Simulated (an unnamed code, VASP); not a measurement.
## Zn4SeS3: VASP beside the unnamed code

```xyz
8
Lattice="3.8952 0.0000 0.0000 -1.9476 3.3734 0.0000 0.0000 0.0000 12.7874" Properties=species:S:1:pos:R:3 pbc="T T T"
Zn    1.9476    1.1245    0.0004
Zn    1.9476    1.1245    6.5382
Zn    0.0000    0.0000    3.1244
Zn    0.0000    0.0000    9.6572
Se    0.0000    0.0000    5.6078
S     1.9476    1.1245    2.3657
S     1.9476    1.1245    8.8926
S     0.0000    0.0000   12.0222
```

Alike in both runs: functional PBE; k mesh 12 × 12 × 2; no spin polarisation.

The unnamed code relaxed the structure, and its values are those at the end. VASP's run is a single point on that final structure, the one shown.

|  | VASP | unnamed code |
| --- | --- | --- |
| version | VASP 6.6.1 | unnamed code |
| potentials or method | VASP PAW PBE potentials, release 64 (Zn, Se, S) | scalar-relativistic, plane waves, PAW |
| plane-wave cutoff (eV) | 500 | 420 |
| occupations | gaussian, width 0.01 eV | fixed |
| valence electrons in the cell | 72 | 82 |

```tsv
	VASP	unnamed code	unnamed code less VASP
gap on the k mesh at the Fermi level (eV)	1.51	1.51	+0.001
least direct gap on the mesh (eV)	1.51	1.51	+0.001
pressure (GPa)	0.2	0.0	-0.17
```

VASP's potentials hold 72 valence electrons a cell and the unnamed code's 82, so a difference there can come from the potentials and not from the codes.

How long it took:

- unnamed code: 37 s of wall time on 4 threads of an AMD EPYC 7R43 (Zen 3), started by `dft run input.yaml --threads 4 --pin off --max-ram 8192MiB --backend cpu --events-out ev --progress --plain --runs-dir out`.

Each time is that of a single run on a shared host, so it is rough. The unnamed code's time covers its whole relaxation, of 4 steps. The unnamed code was a development build.
